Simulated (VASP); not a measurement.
Input of a VASP 6.6.1 run:

Contents of POSCAR:

```
Ag2O
1.0
    4.7180000000      0.0000000000      0.0000000000
    0.0000000000      4.7180000000      0.0000000000
    0.0000000000      0.0000000000      4.7180000000
Ag O
4 2
Direct
    0.2500000000      0.2500000000      0.2500000000
    0.2500000000      0.7500000000      0.7500000000
    0.7500000000      0.7500000000      0.2500000000
    0.7500000000      0.2500000000      0.7500000000
    0.0000000000      0.0000000000      0.0000000000
    0.5000000000      0.5000000000      0.5000000000
```

Contents of INCAR.step1:

```
SYSTEM = Ag2O
ALGO = Normal
EDIFF = 1E-5
EDIFFG = -0.005
ENCUT = 660
GGA = PE
GGA_COMPAT = .FALSE.
IBRION = 2
ISIF = 3
ISMEAR = -1
LASPH = .TRUE.
LCHARG = .FALSE.
LREAL = .FALSE.
LWAVE = .TRUE.
NELM = 120
NELMIN = 4
NSW = 100
PREC = Accurate
SIGMA = 0.1
```

Contents of INCAR.step2:

```
SYSTEM = Ag2O
ALGO = Normal
EDIFF = 1E-7
EDIFFG = -0.01
ENCUT = 660
GGA_COMPAT = .FALSE.
IBRION = 2
ISIF = 3
ISMEAR = -1
ISTART = 1
LASPH = .TRUE.
LCHARG = .FALSE.
LMIXTAU = .TRUE.
LREAL = .FALSE.
LWAVE = .FALSE.
METAGGA = R2SCAN
NELM = 120
NELMIN = 4
NSW = 80
PREC = Accurate
SIGMA = 0.1
```

KPOINTS

```
k-points
0
G
  7 7 7
  0 0 0
```

Potentials or basis: VASP PAW PBE potentials, release 64 (Ag, O).

The run is started by

```sh
$ cat potpaw_PBE.64/Ag/POTCAR potpaw_PBE.64/O/POTCAR > POTCAR
$ cp INCAR.step1 INCAR
$ mpirun -np 1 vasp_std > vasp.out
$ cp INCAR.step2 INCAR
$ mpirun -np 1 vasp_std > vasp.out
```

**Question.** What does it give for the relaxed volume?

**Answer.** 17.90 Å³/atom.

**Question.** What does it give for the relaxed cell?

**Answer.** a = 4.753 Å, b = 4.753 Å, c = 4.753 Å, α = 90.00°, β = 90.00°, γ = 90.00°.

**Question.** What does it give for the band gap on the k mesh?

**Answer.** 0.24 eV.

The path:
```
step  energy change (eV)  largest force (eV/Å)  pressure (GPa)  volume (Å³)
   1              0.0000                0.0000            1.99       105.02
   2             -0.0122                0.0000           -0.72       108.35
   3             -0.0143                0.0000            0.01       107.39
```

Caveat: semilocal functionals underestimate gaps, and a narrow one can read as zero; the PAW data sets were made with another functional, which shifts forces and pressure a little; an odd mesh through Γ misses points on the zone boundary, where band edges can lie.

The r2SCAN cell relaxation behind this (6 atoms in its input) took 29 min on one MPI rank of virtual AMD Turin. The host was shared with other jobs, which can slow a run.
